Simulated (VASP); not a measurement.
# Ta2F in VASP: notebook, part 2 of 2

VASP 6.6.1. Earlier steps stand in the parts before.

**3. Single point, PBE**

This run uses another cell than the first one, of 18.43 Å³/atom.

The input, INCAR:

```
  PREC = Accurate
  ENCUT = 520
  EDIFF = 1E-7
  ISMEAR = 0
  SIGMA = 0.1
  LREAL = False
  LASPH = True
  NELM = 60
  ALGO = Normal
  ISIF = 2
  LWAVE = False
  LCHARG = False
  GGA = PE
  NBANDS = 22
```

The input, KPOINTS:

```
Automatic mesh
0
Gamma
  6 6 4
```

The input, POSCAR:

```
Ta2F
1.0
    3.2243215900      0.0000000000      0.0000000000
    0.0000000000      3.2243215900      0.0000000000
    0.0000000000      0.0000000000      5.3191462000
Ta F
2 1
Direct
    0.0000000000      0.0000000000      0.3131317700
    0.0000000000      0.0000000000      0.7158993500
    0.0000000000      0.0000000000      0.0102632900
```

Potentials or basis: VASP PAW PBE potentials, release 64 (Ta_pv, F).

Run with:

```console
> cat potpaw_PBE.64/Ta_pv/POTCAR potpaw_PBE.64/F/POTCAR > POTCAR
> mpirun -np 1 vasp_std > vasp.out
```

Wall time 10 s (1 thread of Intel Xeon 6975P-C (Granite Rapids), shared host); peak memory 0.17 GiB.

The run converged. Its results:

```
Free energy            : -15.1695 eV
Pressure               : 72.5 GPa
Largest force          : 20.641 eV/Å
Band gap on the k mesh : zero (an odd number of electrons rules out a gap without spin polarisation)
```

Forces on the atoms (eV/Å):
```
Ta    0.000   0.000  15.481
Ta    0.000   0.000 -20.641
F     0.000   0.000   5.159
```

Stress tensor (GPa, compression positive):
```
-16.43   0.00   0.00
  0.00 -16.43   0.00
  0.00   0.00 250.37
```

Levels at points of the mesh, in eV from the Fermi level:
```tsv
k point	band 10	band 11	band 12	band 13	band 14	band 15	band 16	band 17	band 18	band 19
(0.00, 0.00, 0.00)	-11.55	-6.00	-2.40	-2.24	-0.15	0.80	0.83	0.83	2.60	3.05
(0.50, 0.00, 0.00)	-11.53	-3.41	-2.17	-0.44	0.64	0.67	1.09	1.77	1.94	2.52
(0.50, 0.50, 0.00)	-11.52	-2.97	-1.17	-1.17	-0.20	2.14	2.71	2.71	3.93	3.93
(0.00, 0.00, 0.50)	-12.20	-5.29	-4.12	-2.08	-1.00	-1.00	-0.71	2.74	3.84	4.49
(0.50, 0.00, 0.50)	-12.15	-3.33	-2.89	-1.55	-0.78	0.89	1.12	1.27	2.13	4.66
(0.50, 0.50, 0.50)	-12.68	-2.75	-2.75	-2.46	-1.22	4.06	4.08	4.08	4.40	4.40
```

Caveat: the stress differs along the axes, from -16 to 250 GPa; spin-orbit coupling is left out, which moves the levels of the heavy elements; forces of over 1 eV/Å act on the atoms, so gaps and moduli don't describe the material at rest.

**4. Single point, PBE, collinear spin**

The input, INCAR:

```
ALGO     = Normal         # electronic algorithm
EDIFF    = 1E-6           # SCF threshold, eV
ENCUT    = 520            # plane-wave cutoff, eV
GGA      = PE             # functional
ISIF     = 2              # what is computed and relaxed
ISMEAR   = 0              # smearing method
ISPIN    = 2              # spin polarisation
LASPH    = True           # aspherical terms in the spheres
LCHARG   = False          # write CHGCAR
LMAXMIX  = 4              # l up to which the mixer works
LORBIT   = 11             # projections on sites
LREAL    = False          # projectors in reciprocal space
LWAVE    = False          # write WAVECAR
MAGMOM   = 1 1 0          # initial moments
NBANDS   = 26             # bands
NELM     = 150            # most SCF steps
PREC     = Accurate       # precision mode
SIGMA    = 0.1            # smearing width, eV
```

The input, KPOINTS:

```
k-points
0
Gamma
  6 6 4
```

The input, POSCAR:

```
Ta2F
1.0
    2.7567820518      0.0000000000      0.0000000000
    0.0000000000      2.7567820518      0.0000000000
    0.0000000000      0.0000000000      6.9776855220
Ta F
2 1
Direct
    0.0000000000      0.0000000000      0.2996393516
    0.0000000000      0.0000000000      0.7003606484
    0.0000000000      0.0000000000      0.0000000000
```

Run with:

```console
> cat potpaw_PBE.64/Ta_pv/POTCAR potpaw_PBE.64/F/POTCAR > POTCAR
> mpirun -np 1 vasp_std > vasp.out
```

Wall time 42 s (1 thread of Intel Xeon 6975P-C (Granite Rapids), shared host); peak memory 0.23 GiB.

It converged, with:

```
Free energy                                           : -26.1675 eV
Pressure                                              : 0.1 GPa
Largest force                                         : 0.043 eV/Å
Net moment                                            : 0.00 μB per cell
Valence electrons inside the program's atomic spheres : Ta 8.87; F 6.09
```

Forces on the atoms (eV/Å):
```
Ta   0.000  0.000  0.043
Ta   0.000  0.000 -0.043
F    0.000  0.000  0.000
```

Stress tensor (GPa, compression positive):
```
-0.05  0.00  0.00
 0.00 -0.05  0.00
 0.00  0.00  0.35
```

Levels at points of the mesh, in eV from the Fermi level:
Spin up:
| k point | band 10 | band 11 | band 12 | band 13 | band 14 | band 15 | band 16 | band 17 | band 18 | band 19 |
| --- | --- | --- | --- | --- | --- | --- | --- | --- | --- | --- |
| (0.00, 0.00, 0.00) | -5.99 | -5.99 | -4.80 | -2.77 | -2.33 | -2.00 | 2.22 | 2.90 | 2.90 | 4.16 |
| (0.50, 0.00, 0.00) | -5.82 | -3.11 | -2.78 | -2.24 | -0.72 | -0.63 | 1.60 | 2.08 | 2.43 | 3.54 |
| (0.50, 0.50, 0.00) | -7.50 | -3.92 | -3.14 | -1.18 | -1.18 | 0.50 | 0.62 | 0.62 | 6.66 | 6.66 |
| (0.00, 0.00, 0.50) | -5.99 | -5.99 | -5.04 | -2.75 | -2.36 | -1.43 | 2.55 | 2.55 | 2.67 | 4.60 |
| (0.50, 0.00, 0.50) | -5.81 | -3.29 | -2.95 | -2.30 | 0.36 | 0.42 | 1.03 | 2.10 | 2.41 | 3.22 |
| (0.50, 0.50, 0.50) | -7.47 | -3.86 | -3.23 | -1.72 | -1.72 | 1.50 | 1.50 | 1.74 | 5.98 | 6.11 |
Spin down:
| k point | band 10 | band 11 | band 12 | band 13 | band 14 | band 15 | band 16 | band 17 | band 18 | band 19 |
| --- | --- | --- | --- | --- | --- | --- | --- | --- | --- | --- |
| (0.00, 0.00, 0.00) | -5.99 | -5.99 | -4.80 | -2.77 | -2.33 | -2.00 | 2.22 | 2.90 | 2.90 | 4.16 |
| (0.50, 0.00, 0.00) | -5.82 | -3.11 | -2.78 | -2.24 | -0.72 | -0.63 | 1.60 | 2.08 | 2.43 | 3.54 |
| (0.50, 0.50, 0.00) | -7.50 | -3.92 | -3.14 | -1.18 | -1.18 | 0.50 | 0.62 | 0.62 | 6.66 | 6.66 |
| (0.00, 0.00, 0.50) | -5.99 | -5.99 | -5.04 | -2.75 | -2.36 | -1.43 | 2.55 | 2.55 | 2.67 | 4.60 |
| (0.50, 0.00, 0.50) | -5.81 | -3.29 | -2.95 | -2.30 | 0.36 | 0.42 | 1.03 | 2.10 | 2.41 | 3.22 |
| (0.50, 0.50, 0.50) | -7.47 | -3.86 | -3.23 | -1.72 | -1.72 | 1.50 | 1.50 | 1.74 | 5.98 | 6.11 |

Caveat: the k points lie up to 0.38 Å⁻¹ apart; spin-orbit coupling is left out, which moves the levels of the heavy elements.

**5. Single point, PBE, collinear spin**

This run uses another cell than the first one, of 18.43 Å³/atom.

The input, INCAR:

```
PREC = Accurate ; ENCUT = 520
EDIFF = 1E-6 ; ISMEAR = 0
SIGMA = 0.1 ; LREAL = False
LASPH = True ; NELM = 150
ALGO = Normal ; ISIF = 2
LWAVE = False ; LCHARG = True
ISPIN = 2 ; MAGMOM = 1 1 0
LORBIT = 11 ; LMAXMIX = 4
GGA = PE ; LELF = True
LVHAR = True ; NBANDS = 26
```

The input, KPOINTS:

```
regular mesh
0
Gamma
  6 6 4
```

The input, POSCAR:

```
Ta2F
1.0
    3.2243215900      0.0000000000      0.0000000000
    0.0000000000      3.2243215900      0.0000000000
    0.0000000000      0.0000000000      5.3191462000
Ta F
2 1
Direct
    0.0000000000      0.0000000000      0.3131317700
    0.0000000000      0.0000000000      0.7158993500
    0.0000000000      0.0000000000      0.0102632900
```

Run with:

```console
> cat potpaw_PBE.64/Ta_pv/POTCAR potpaw_PBE.64/F/POTCAR > POTCAR
> mpirun -np 1 vasp_std > vasp.out
```

It took 24 s on 1 thread of Intel Xeon 6975P-C (Granite Rapids), shared host; peak memory 0.21 GiB.

Results (log left out):

```yaml
Free_energy: -15.1695 eV
Pressure: 72.5 GPa
Largest_force: 20.639 eV/Å
Net_moment: 0.00 μB per cell
Valence_electrons_inside_the_program's_atomic_spheres: Ta 9.47, 9.56; F 6.40
```

Forces in eV/Å, atoms in the order of the input:
```
Ta    0.000   0.000  15.480
Ta    0.000   0.000 -20.639
F     0.000   0.000   5.160
```

Stress tensor (GPa, compression positive):
```
-16.47   0.00   0.00
  0.00 -16.47   0.00
  0.00   0.00 250.37
```

Levels at points of the mesh, in eV from the Fermi level:
Spin up:
| k point | band 10 | band 11 | band 12 | band 13 | band 14 | band 15 | band 16 | band 17 | band 18 | band 19 |
| --- | --- | --- | --- | --- | --- | --- | --- | --- | --- | --- |
| (0.00, 0.00, 0.00) | -11.55 | -6.00 | -2.40 | -2.24 | -0.15 | 0.80 | 0.83 | 0.83 | 2.60 | 3.05 |
| (0.50, 0.00, 0.00) | -11.53 | -3.41 | -2.17 | -0.44 | 0.64 | 0.67 | 1.09 | 1.77 | 1.94 | 2.52 |
| (0.50, 0.50, 0.00) | -11.52 | -2.97 | -1.17 | -1.17 | -0.20 | 2.14 | 2.71 | 2.71 | 3.93 | 3.93 |
| (0.00, 0.00, 0.50) | -12.20 | -5.29 | -4.12 | -2.08 | -1.00 | -1.00 | -0.71 | 2.74 | 3.84 | 4.49 |
| (0.50, 0.00, 0.50) | -12.15 | -3.33 | -2.89 | -1.55 | -0.78 | 0.89 | 1.12 | 1.27 | 2.13 | 4.66 |
| (0.50, 0.50, 0.50) | -12.68 | -2.75 | -2.75 | -2.46 | -1.22 | 4.06 | 4.08 | 4.08 | 4.39 | 4.39 |
Spin down:
| k point | band 12 | band 13 | band 14 | band 15 | band 16 | band 17 |
| --- | --- | --- | --- | --- | --- | --- |
| (0.00, 0.00, 0.00) | -2.40 | -2.24 | -0.15 | 0.80 | 0.83 | 0.83 |
| (0.50, 0.00, 0.00) | -2.17 | -0.44 | 0.64 | 0.67 | 1.09 | 1.77 |
| (0.50, 0.50, 0.00) | -1.17 | -1.17 | -0.20 | 2.14 | 2.71 | 2.71 |
| (0.00, 0.00, 0.50) | -4.12 | -2.08 | -1.00 | -1.00 | -0.71 | 2.74 |
| (0.50, 0.00, 0.50) | -2.89 | -1.55 | -0.78 | 0.89 | 1.12 | 1.27 |
| (0.50, 0.50, 0.50) | -2.75 | -2.46 | -1.22 | 4.06 | 4.08 | 4.08 |

Caveat: the stress differs along the axes, from -16 to 250 GPa; spin-orbit coupling is left out, which moves the levels of the heavy elements; forces of over 1 eV/Å act on the atoms, so gaps and moduli don't describe the material at rest.

**6. The runs side by side**

```tsv
spin	cell	gap on the mesh (eV)	pressure (GPa)	moment (μB)	largest force (eV/Å)
off	a = 2.757, b = 2.757, c = 6.978 Å, 3 atoms, atomic positions A	none	0.1	-	0.04
off	a = 3.224, b = 3.224, c = 5.319 Å, 3 atoms, atomic positions B	none	72.5	-	20.64
collinear	a = 2.757, b = 2.757, c = 6.978 Å, 3 atoms, atomic positions A	none	0.1	0.00	0.04
collinear	a = 3.224, b = 3.224, c = 5.319 Å, 3 atoms, atomic positions B	none	72.5	0.00	20.64
```

Alike in all rows: task single point; level PBE; potentials or basis VASP PAW PBE potentials, release 64 (Ta_pv, F); k mesh 6 × 6 × 4; cutoff (eV) 520; smearing gaussian 0.1 eV.

Caveats: some runs use coarse meshes; spin-orbit coupling is left out, which moves the levels of the heavy elements; the stress differs along the axes, from -16 to 250 GPa (at least some runs); forces of over 1 eV/Å act on the atoms, so gaps and moduli don't describe the material at rest (at least some runs).

Total energies depend on the potentials used, so only differences within one code and one set of settings carry meaning.
